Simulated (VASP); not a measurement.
# MgS (P2_1) in VASP: single point with HSE06

Aim: the single point of MgS with HSE06.

Everything below comes from runs of VASP 6.6.1. Logs are shortened: lines on timing, memory, paths and dates and some standing lists are left out, and cuts for length are marked.

## (1) The cell of the first run

It takes space group P2_1 (No. 4, monoclinic). The conventional cell has a = 4.002 Å, b = 6.454 Å, c = 4.029 Å, α = 90.00°, β = 119.35°, γ = 90.00°. Within 3.2 Å of Mg (site symmetry 1) lie 4 S at 2.45 to 2.46 Å. Within 3.2 Å of S (site symmetry 1) lie 4 Mg at 2.45 to 2.46 Å.

## (2) Single point, HSE06 (shear xy strain -1.5%)

POSCAR

```
MgS
1.0
    4.0286256375     -0.0302146923      0.0000000000
   -2.0404795098      3.5039994906      0.0000000000
    0.0000000000      0.0000000000      6.4543928582
Mg S
2 2
Direct
    0.3336708227      0.6666581729     -0.0028699821
    0.6663291773      0.3333418271      0.4971300179
    0.3366700987      0.6667461679      0.3778699821
    0.6633299013      0.3332538321      0.8778699821
```

INCAR.step1

```
PREC     = Accurate       # precision mode
ENCUT    = 520            # plane-wave cutoff, eV
EDIFF    = 1E-5           # SCF threshold, eV
ISMEAR   = 0              # smearing method
SIGMA    = 0.01           # smearing width, eV
LREAL    = F              # projectors in reciprocal space
LASPH    = T              # aspherical terms in the spheres
NELM     = 80             # most SCF steps
ALGO     = Normal         # electronic algorithm
ISIF     = 2              # what is computed and relaxed
LWAVE    = T              # write WAVECAR
LCHARG   = F              # write CHGCAR
NBANDS   = 16             # bands
GGA      = PE             # functional
KPAR     = 4
```

INCAR.step2

```
PREC     = Accurate       # precision mode
ENCUT    = 520            # plane-wave cutoff, eV
EDIFF    = 1E-6           # SCF threshold, eV
ISMEAR   = 0              # smearing method
SIGMA    = 0.01           # smearing width, eV
LREAL    = F              # projectors in reciprocal space
LASPH    = T              # aspherical terms in the spheres
NELM     = 80             # most SCF steps
ALGO     = Normal         # electronic algorithm
ISIF     = 2              # what is computed and relaxed
LWAVE    = F              # write WAVECAR
LCHARG   = F              # write CHGCAR
GGA      = PE             # functional
LHFCALC  = T              # exact exchange
HFSCREEN = 0.2079         # screening, 1/A
PRECFOCK = Normal       
NBANDS   = 16             # bands
ISTART   = 1            
KPAR     = 4
```

KPOINTS

```
Automatic mesh
0
Gamma
  6 6 4
```

Potentials or basis: VASP PAW PBE potentials, release 64 (Mg, S).

Run with:

```sh
$ cat potpaw_PBE.64/Mg/POTCAR potpaw_PBE.64/S/POTCAR > POTCAR
$ cp INCAR.step1 INCAR
$ mpirun -np 4 vasp_std > vasp.out
$ cp INCAR.step2 INCAR
$ mpirun -np 4 vasp_std > vasp.out
```

OUTCAR:

```text
PREC = Accurate
   ENCUT = 520
   EDIFF = 1E-6
   ISMEAR = 0
   LREAL = F
   LASPH = T
   NELM = 80
   ISIF = 2
   GGA = PE
   LHFCALC = T
   HFSCREEN = 0.2079
   PRECFOCK = Normal
   ISTART = 1

 ion  position               nearest neighbor table
   1  0.334  0.667  0.997-   4 2.45   4 2.45   4 2.45   3 2.46
   2  0.666  0.333  0.497-   3 2.45   3 2.45   3 2.45   4 2.46
   3  0.337  0.667  0.378-   2 2.45   2 2.45   2 2.45   1 2.46
   4  0.663  0.333  0.878-   1 2.45   1 2.45   1 2.45   2 2.46

  LATTYP: Found a simple monoclinic cell.
 ALAT       =     4.0024874578
 B/A-ratio  =     1.6125953988
 C/A-ratio  =     1.0065587921
 COS(beta)  =    -0.4902045493

  Lattice vectors:

 A1 = (   1.9881461277,   3.4737847983,   0.0000000000)
 A2 = (   0.0000000000,   0.0000000000,  -6.4543928582)
 A3 = (  -4.0286256375,   0.0302146923,   0.0000000000)

Analysis of symmetry for initial positions (statically):
=====================================================================
 Subroutine PRICEL returns:
 Original cell was already a primitive cell.

 Routine SETGRP: Setting up the symmetry group for a
 simple monoclinic supercell.

 Subroutine GETGRP returns: Found  2 space group operations
 (whereof  1 operations were pure point group operations)
 out of a pool of  4 trial point group operations.

The static configuration has the point symmetry C_1 .
 The point group associated with its full space group is C_2 .

Analysis of symmetry for dynamics (positions and initial velocities):
=====================================================================
 Subroutine PRICEL returns:
 Original cell was already a primitive cell.

 Routine SETGRP: Setting up the symmetry group for a
 simple monoclinic supercell.

 Subroutine GETGRP returns: Found  2 space group operations
 (whereof  1 operations were pure point group operations)
 out of a pool of  4 trial point group operations.

The dynamic configuration has the point symmetry C_1 .
 The point group associated with its full space group is C_2 .

 Subroutine INISYM returns: Found  2 space group operations
 (whereof  1 operations are pure point group operations),
 and found     1 'primitive' translations

----------------------------------------------------------------------------------------

                                     Primitive cell

  volume of cell :      90.7142

  direct lattice vectors                    reciprocal lattice vectors
     4.028625638 -0.030214692  0.000000000     0.249312474  0.145181812  0.000000000
    -2.040479510  3.503999491  0.000000000     0.002149800  0.286640060  0.000000000
     0.000000000  0.000000000  6.454392858     0.000000000  0.000000000  0.154933240

  length of vectors
     4.028738941  4.054820472  6.454392858     0.288503844  0.286648122  0.154933240

  position of ions in fractional coordinates (direct lattice)
     0.333670823  0.666658173  0.997130018
     0.666329177  0.333341827  0.497130018
     0.336670099  0.666746168  0.377869982
     0.663329901  0.333253832  0.877869982

  ion indices of the primitive-cell ions
   primitive index   ion index
                 1           1
                 2           2
                 3           3
                 4           4

----------------------------------------------------------------------------------------

 KPOINTS: Automatic mesh

Automatic generation of k-mesh.
 Grid dimensions read from file:
 generate k-points for:    6    6    4

 Generating k-lattice:

  Cartesian coordinates                     Fractional coordinates (reciprocal lattice)
     0.041552079  0.024196969  0.000000000     0.166666667  0.000000000  0.000000000
     0.000358300  0.047773343  0.000000000     0.000000000  0.166666667  0.000000000
     0.000000000  0.000000000  0.038733310     0.000000000  0.000000000  0.250000000

  Length of vectors
     0.048083974  0.047774687  0.038733310

  Shift w.r.t. Gamma in fractional coordinates (k-lattice)
     0.000000000  0.000000000  0.000000000

 Subroutine IBZKPT returns following result:
 ===========================================

 Found     60 irreducible k-points:

 Following reciprocal coordinates:
            Coordinates               Weight
  0.000000  0.000000  0.000000      1.000000
  0.166667  0.000000  0.000000      2.000000
  0.333333  0.000000  0.000000      2.000000
  0.500000 -0.000000  0.000000      1.000000
  0.000000  0.166667  0.000000      2.000000
  0.166667  0.166667  0.000000      2.000000
[... 16 lines left out ...]
  0.333333  0.000000  0.250000      4.000000
  0.500000 -0.000000  0.250000      2.000000
 [... further k-points ...]
   k-points           NKPTS =     60   k-points in BZ     NKDIM =    144   number of bands    NBANDS=     16
   number of dos      NEDOS =    301   number of ions     NIONS =      4
   total plane-waves  NPLWV =  43200
   dimension x,y,z NGX =    30 NGY =   30 NGZ =   48
   dimension x,y,z NGXF=    60 NGYF=   60 NGZF=   96
   ions per type =               2   2
   NGX,Y,Z   is equivalent  to a cutoff of  12.38, 12.30, 12.36 a.u.
   NGXF,Y,Z  is equivalent  to a cutoff of  24.76, 24.60, 24.73 a.u.
 SYSTEM =  unknown system
   PREC   = accura    normal or accurate (medium, high low for compatibility)
   ISTART =      1    job   : 0-new  1-cont  2-samecut
   ICHARG =      0    charge: 1-file 2-atom 10-const
   ISPIN  =      1    spin polarized calculation?
   LNONCOLLINEAR =      F non collinear calculations
   LSORBIT =      F    spin-orbit coupling
   LASPH  =      T    aspherical Exc in radial PAW
   ENCUT  =  520.0 eV  38.22 Ry    6.18 a.u.   7.49  7.54 12.00*2*pi/ulx,y,z
   NELM   =     80;   NELMIN=  2; NELMDL=  0     # of ELM steps
   EDIFF  = 0.1E-05   stopping-criterion for ELM
   LREAL  =      F    real-space projection
   EDIFFG = 0.1E-04   stopping-criterion for IOM
   NSW    =      0    number of steps for IOM
   IBRION =     -1    ionic relax: 0-MD 1-quasi-New 2-CG
   NFREE  =      0    steps in history (QN), initial steepest desc. (CG)
   ISIF   =      2    stress and relaxation
   ISYM   =      3    0-nonsym 1-usesym 2-fastsym
   POTIM  = 0.5000    time-step for ionic-motion
   TEBEG  =    0.0;   TEEND  =   0.0 temperature during run
   PSTRESS=    0.0 pullay stress
   NELECT =      16.0000    total number of electrons
   NUPDOWN=      -1.0000    fix difference up-down
   EMIN   =  10.00;   EMAX   =-10.00  energy-range for DOS
   EFERMI =   0.00;   METHOD = LEGACY
   ISMEAR =     0;   SIGMA  =   0.01  broadening in eV -4-tet -1-fermi 0-gaus
   EFERMI_NEDOS =   21; number of points for ismear=-14 and -15
   IALGO  =     38    algorithm
   IMIX   =      1    mixing-type and parameters
     AMIX     =   0.40;   BMIX     =  1.00
     AMIX_MAG =   1.60;   BMIX_MAG =  1.00
  volume/ion in A,a.u.               =      22.68       153.04
  Fermi-wavevector in a.u.,A,eV,Ry     =   0.918099  1.734956 11.468438  0.842906
  Thomas-Fermi vector in A             =   2.043143
   LORBIT       =      0    0 simple, 1 ext, 2 COOP (PROOUT), +10 PAW based schemes
   GGA     = PE    functional components
   LHFCALC =     T    Hartree Fock is set to
   PRECFOCK=normal    Normal, Fast or Accurate (Low or Medium for compatibility)
   ENCUT4O =  -1.0   cutoff for four orbital integrals eV
   NKREDX  =     1    reduce k-point grid by
   NKREDY  =     1    reduce k-point grid by
   NKREDZ  =     1    reduce k-point grid by
   AEXX    =    0.2500 exact exchange contribution
   HFSCREEN=    0.2079 screening length (either q_TF or 0.3 A-1)
   HFSCREENC=   0.2079 screening length for correlation (either q_TF or 0.3 A-1)
   ENCUTFOCK=  -1.0 apply spherical cutoff to Coloumb kernel
   IVDW    =     0    specifies the selected vdW correction
   LEPSILON=     F    determine dielectric tensor
   LRPA    =     F    only Hartree local field effects (RPA)
 non-spin polarized calculation
 Gauss-broadening in eV      SIGMA  =   0.01
  energy-cutoff  :      520.00
  volume of cell :       90.71
 maximum number of plane-waves:      2466
 NGX is ok and might be reduce to    30

 number of electron      16.0000001 magnetization

 Free energy of the ion-electron system (eV)
  ---------------------------------------------------
  ext. energy  EPLUGINS =         0.00000000
  ---------------------------------------------------
  free energy    TOTEN  =       -19.72851506 eV

  energy without entropy =      -19.72851506  energy(sigma->0) =      -19.72851506

 E-fermi :   0.5274     XC(G=0):  -7.0126

 val. band max:        0.4348128132   @ k =   0.0000   0.0000   0.0000
 cond. band min:       4.9498501698   @ k =   0.0000   0.0000   0.0000
 fundamental gap:      4.5150373566
 Fermi energy:         0.5274087036

 k-point     1 :       0.0000    0.0000    0.0000
  band No.  band energies     occupation
      1     -12.1039      2.00000
      2     -11.3086      2.00000
      3      -3.0418      2.00000
      4      -0.1832      2.00000
      5      -0.0923      2.00000
      6       0.2874      2.00000
[... 8 lines left out ...]
     15      10.3027      0.00000
     16      10.8526      0.00000

 k-point     2 :       0.1667    0.0000    0.0000
  band No.  band energies     occupation
      1     -11.9550      2.00000
      2     -11.2349      2.00000
      3      -2.8044      2.00000
      4      -0.9126      2.00000
      5      -0.4815      2.00000
      6      -0.4041      2.00000
[... 8 lines left out ...]
     15      10.3515      0.00000
     16      10.3858      0.00000

 k-point     3 :       0.3333    0.0000    0.0000
  band No.  band energies     occupation
      1     -11.6014      2.00000
      2     -11.1089      2.00000
      3      -2.3233      2.00000
      4      -2.0566      2.00000
      5      -1.6338      2.00000
      6      -0.7728      2.00000
[... 8 lines left out ...]
     15      10.4136      0.00000
     16      11.9182      0.00000
[... 362 lines left out ...]
 k-point    23 :       0.3333    0.0000    0.2500
  band No.  band energies     occupation
      1     -11.5333      2.00000
      2     -11.1853      2.00000
      3      -2.5461      2.00000
      4      -2.0427      2.00000
      5      -1.3307      2.00000
      6      -0.6723      2.00000
[... 8 lines left out ...]
     15      10.8288      0.00000
     16      11.8053      0.00000

 k-point    24 :       0.5000   -0.0000    0.2500
  band No.  band energies     occupation
      1     -11.3187      2.00000
      2     -11.1291      2.00000
      3      -2.9167      2.00000
      4      -2.4873      2.00000
      5      -1.1162      2.00000
      6      -0.8242      2.00000
[... 8 lines left out ...]
     15      11.6053      0.00000
     16      12.7204      0.00000

 [... further k-points ...]
[... 5 lines left out ...]
  --------------------------------------------------------------------------------------
  -------------------------------------------------------------------------------------
  Total       -0.0857218     -0.0765956     -0.1006515      0.1738276      0.0000000      0.0000000
  in kB       -1.5140027     -1.3528165     -1.7776882      3.0701091      0.0000000      0.0000000
  external PRESSURE =      -1.5481691 kB  Pullay stress =       0.0000000 kB

 VOLUME and BASIS-vectors are now :
 -----------------------------------------------------------------------------
  energy-cutoff  :      520.00
  volume of cell :       90.71
      direct lattice vectors                 reciprocal lattice vectors
     4.028625638 -0.030214692  0.000000000     0.249312474  0.145181812  0.000000000
    -2.040479510  3.503999491  0.000000000     0.002149800  0.286640060  0.000000000
     0.000000000  0.000000000  6.454392858     0.000000000  0.000000000  0.154933240

 POSITION                                       TOTAL-FORCE (eV/Angst)
 -----------------------------------------------------------------------------------
     -0.01607      2.32589      6.43587        -0.001663      0.000171     -0.001208
      2.00421      1.14790      3.20867         0.001663     -0.000171     -0.001208
     -0.00416      2.32611      2.43892        -0.000603      0.000045      0.001208
      1.99231      1.14768      5.66612         0.000603     -0.000045      0.001208
 -----------------------------------------------------------------------------------
    total drift:                                0.000000      0.000000     -0.000028

  FREE ENERGIE OF THE ION-ELECTRON SYSTEM (eV)
  ---------------------------------------------------
  free  energy   TOTEN  =       -19.7285150639 eV

  energy  without entropy=      -19.7285150639  energy(sigma->0) =      -19.72851506
```

It took 39 min on 4 MPI ranks of Intel Xeon Platinum 8259CL at 2.50GHz (Skylake/Cascade Lake), shared host; peak memory 0.4 GiB.

What came out:

* Free energy: -19.7285 eV
* Pressure: -0.2 GPa
* Band gap on the k mesh: 4.52 eV

Forces in eV/Å, atoms in the order of the input:
```
Mg  -0.002  0.000 -0.001
Mg   0.002  0.000 -0.001
S   -0.001  0.000  0.001
S    0.001  0.000  0.001
```

Levels at points of the mesh, in eV from the valence-band top:
```
           k point  band 5  band 6  band 7  band 8  band 9  band 10  band 11  band 12
(0.00, 0.00, 0.00)   -0.53   -0.15   -0.09    0.00    4.52     5.82     8.64     8.83
(0.50, 0.00, 0.00)   -2.01   -1.37   -0.95   -0.52    5.74     6.21     6.89     8.61
(0.00, 0.50, 0.00)   -2.02   -1.30   -0.98   -0.47    5.81     6.26     6.95     8.70
(0.50, 0.50, 0.00)   -2.02   -1.24   -1.00   -0.42    5.87     6.31     7.00     8.79
(0.00, 0.00, 0.50)   -0.39   -0.39   -0.31   -0.31    6.05     6.05     8.79     8.79
(0.50, 0.00, 0.50)   -0.98   -0.98   -0.86   -0.86    5.69     5.69     7.43     7.43
(0.00, 0.50, 0.50)   -0.93   -0.93   -0.86   -0.86    5.70     5.70     7.45     7.45
(0.50, 0.50, 0.50)   -0.87   -0.87   -0.85   -0.85    5.70     5.70     7.48     7.48
```

Caveat: the cell differs from its parent crystal (shear xy strain -1.5%); the structure was generated, so it needn't be the stable form of MgS; the PAW data sets were made with another functional, which shifts forces and pressure a little.
